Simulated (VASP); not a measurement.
Set up this calculation in VASP 6.6.1, as the native input.

```yaml
Task: single point
Functional: PBEsol
Potentials_or_basis: VASP PAW PBE potentials, release 64 (Mg, F)
Cutoff: 520 eV
k_mesh: 10 × 10 × 8
Occupations: gaussian, width 0.02 eV
Spin: no spin polarisation
Further_INCAR_settings: ALGO = Normal; EDIFF = 1e-07
```

The structure of MgF2 lies in POSCAR:

```
MgF2
1.0
    5.4221200000     -1.9307600000      0.3880100000
    5.4221200000      1.9307600000      0.3880100000
   -4.0151300000      0.0000000000      4.9024100000
Mg F
2 4
Direct
    0.8887300000      0.8887300000      0.1398800000
    0.1112700000      0.1112700000      0.8601200000
    0.6627400000      0.6627400000      0.9102600000
    0.0000000000      0.0000000000      0.5000000000
    0.3372600000      0.3372600000      0.0897400000
    0.0000000000      0.0000000000      1.0000000000
```

One way to write it, as run:

INCAR

```
  PREC = Accurate
  ENCUT = 520
  EDIFF = 1E-7
  ISMEAR = 0
  SIGMA = 0.02
  LREAL = False
  LASPH = True
  NELM = 80
  ALGO = Normal
  ISIF = 2
  LWAVE = False
  LCHARG = False
  GGA = PS
```

KPOINTS

```
regular mesh
0
Gamma
  10 10 8
```

Potentials or basis: VASP PAW PBE potentials, release 64 (Mg, F).

Command:

```sh
$ cat potpaw_PBE.64/Mg/POTCAR potpaw_PBE.64/F/POTCAR > POTCAR
$ mpirun -np 1 vasp_std > vasp.out
```

It gave:

The pressure is 0.1 GPa and the largest force is 0.005 eV/Å. The band gap on the k mesh is 6.54 eV (least direct gap 6.62 eV).

Caveat: the PAW data sets were made with another functional, which shifts forces and pressure a little.

Wall time 10 min on 1 thread of Intel(R) Xeon(R) Platinum 8259CL CPU @ 2.50GHz (Skylake/Cascade Lake) (shared host), peak memory 0.61 GiB.
